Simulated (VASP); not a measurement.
# TiN: single point with PBE

The system is TiN, a slab with vacuum.

```
Ti N
1.0
     0.00000    6.26564    0.00000
    -5.42621   -3.13282    0.00000
     0.00000    0.00000   25.23094
Ti N
8 8
Direct
  0.66667 0.00000 0.61199
  0.67484 0.49783 0.61771
  0.15632 0.99183 0.61771
  0.16884 0.51034 0.61771
  0.99987 0.16720 0.71646
  0.00000 0.66667 0.71927
  0.49946 0.16600 0.71646
  0.50067 0.66680 0.71646
  0.83084 0.33431 0.65452
  0.83680 0.83583 0.65452
  0.33333 0.33333 0.65261
  0.33236 0.82987 0.65452
  0.16787 0.49839 0.74430
  0.16828 0.00281 0.74430
  0.66385 0.49880 0.74430
  0.66667 0.00000 0.74297
```

* Program: VASP 6.6.1
* Task: single point
* Functional: PBE
* Potentials or basis: VASP PAW PBE potentials, release 64 (Ti_sv, N)
* Cutoff: 520 eV
* k mesh: 6 × 6 × 1
* Occupations: methfessel-paxton, width 0.1 eV
* Spin: no spin polarisation
* Dipole correction: yes
* Further INCAR settings: ALGO = Normal; EDIFF = 1e-06; NBANDS = 82; NELMDL = -8

```json
{"Largest force": "1.612 eV/Å", "Band gap on the k mesh": "0.03 eV (least direct gap 0.10 eV)"}
```

Forces in eV/Å, atoms in the order of the input:
```
Ti   0.000  0.000  1.612
Ti  -0.190 -0.452  0.856
Ti  -0.296  0.391  0.856
Ti   0.487  0.061  0.856
Ti   0.080 -0.075 -0.123
Ti   0.000  0.000 -0.142
Ti   0.025  0.107 -0.123
Ti  -0.105 -0.032 -0.123
N    0.254  0.338 -1.044
N    0.166 -0.389 -1.044
N    0.000  0.000 -1.008
N   -0.420  0.051 -1.044
N   -0.062 -0.058  0.073
N    0.081 -0.024  0.073
N   -0.020  0.083  0.073
N    0.000  0.000  0.249
```

Levels at points of the mesh, in eV from the valence-band top:
| k point | band 64 | band 65 | band 66 | band 67 | band 68 | band 69 | band 70 | band 71 | band 72 | band 73 |
| --- | --- | --- | --- | --- | --- | --- | --- | --- | --- | --- |
| (0.00, 0.00, 0.00) | -2.04 | -0.63 | -0.04 | 0.00 | 0.00 | 0.60 | 0.60 | 0.64 | 0.77 | 0.77 |
| (0.50, 0.00, 0.00) | -2.18 | -0.34 | -0.27 | -0.18 | -0.13 | 0.15 | 0.27 | 0.37 | 0.42 | 0.80 |

Wall time 73 min on 1 thread of Intel Xeon 8259CL (shared host), peak memory 1.1 GiB.
